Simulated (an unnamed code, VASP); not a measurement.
## One calculation of K2BF6, two programs

File INCAR:

```
PREC = Accurate
ENCUT = 600
EDIFF = 1E-6
ISMEAR = 1
SIGMA = 0.01
LREAL = False
LASPH = True
NELM = 120
ALGO = Normal
ISIF = 2
LWAVE = False
LCHARG = False
GGA = PE
NBANDS = 42
GGA_COMPAT = False
```

File KPOINTS:

```
Automatic mesh
0
Gamma
  4 4 4
```

The input POSCAR:

```
K2BF6
1.0
    0.0000000000      3.9497530000      3.9497530000
    3.9497530000      0.0000000000      3.9497530000
    3.9497530000      3.9497530000      0.0000000000
K B F
2 1 6
Direct
    0.2500000000      0.2500000000      0.2500000000
    0.7500000000      0.7500000000      0.7500000000
    0.0000000000      0.0000000000      0.0000000000
    0.7940000000      0.2060000000      0.2060000000
    0.2060000000      0.7940000000      0.2060000000
    0.2060000000      0.7940000000      0.7940000000
    0.7940000000      0.2060000000      0.7940000000
    0.2060000000      0.2060000000      0.7940000000
    0.7940000000      0.7940000000      0.2060000000
```

Input for the unnamed code:

```yaml
crystal:
  lattice:
    - [0.0, 3.949753, 3.949753]
    - [3.949753, 0.0, 3.949753]
    - [3.949753, 3.949753, 0.0]
  atoms:
    - { symbol: K, position: [0.25, 0.25, 0.25] }
    - { symbol: K, position: [0.75, 0.75, 0.75] }
    - { symbol: B, position: [0.0, 0.0, 0.0] }
    - { symbol: F, position: [0.794, 0.206, 0.206] }
    - { symbol: F, position: [0.206, 0.794, 0.206] }
    - { symbol: F, position: [0.206, 0.794, 0.794] }
    - { symbol: F, position: [0.794, 0.206, 0.794] }
    - { symbol: F, position: [0.206, 0.206, 0.794] }
    - { symbol: F, position: [0.794, 0.794, 0.206] }
  symmetry: { tolerance: 0.0003 }
kpoints:
  mp_grid: { grid: [4, 4, 4], shift: [0, 0, 0] }
magnetization:
  spin_polarized: false
scf:
  occupations: { method: methfessel_paxton, width: 0.01 }
  algorithm: density_mixing
hamiltonian:
  pseudopotentials: { kind: paw }
  xc: pbe
basis:
  ecutwfc: 420
output:
  forces: true
  stress: true
  eigenvalues: true
```

Alike in both runs: task single point; functional PBE; k mesh 4 × 4 × 4; occupations methfessel-paxton of order 1, width 0.01 eV; no spin polarisation.

|  | VASP | unnamed code |
| --- | --- | --- |
| version | VASP 6.6.1 | unnamed code |
| potentials or method | VASP PAW PBE potentials, release 64 (K_sv, B, F) | PAW plane waves |
| plane-wave cutoff (eV) | 600 | 420 |
| valence electrons in the cell | 63 | 63 |

The unnamed code gave:

* gap on the k mesh at the Fermi level (eV): none
* pressure (GPa): 0.9
* rms of the force components (eV/Å): 0.127

**Question.** Estimate VASP's values.

**Answer.** gap on the k mesh at the Fermi level (eV): none; pressure (GPa): 0.8; rms of the force components (eV/Å): 0.102.

Atom by atom the forces differ by 0.025 eV/Å (rms over components). A gap of «none» marks a metal or a gap that the smearing closes.

Time and hardware:

|  | unnamed code | VASP |
| --- | --- | --- |
| wall time | 5.2 s | not given |
| run on | 1 thread | 1 core |
| processor | AMD EPYC 7R43 (Zen 3) | Intel Xeon Platinum 8259CL (Skylake/Cascade Lake) |
| launch command | `dft run input.yaml --threads 1 --pin off --max-ram 2560MiB --backend cpu --events-out ev --progress --plain --runs-dir out` | `mpirun -np 1 vasp_std > vasp.out` |

Each run was timed once on a host shared with other jobs, which can slow it. A time includes anything else that the run computed. The unnamed code was a development build. These times show the scale of the cost.
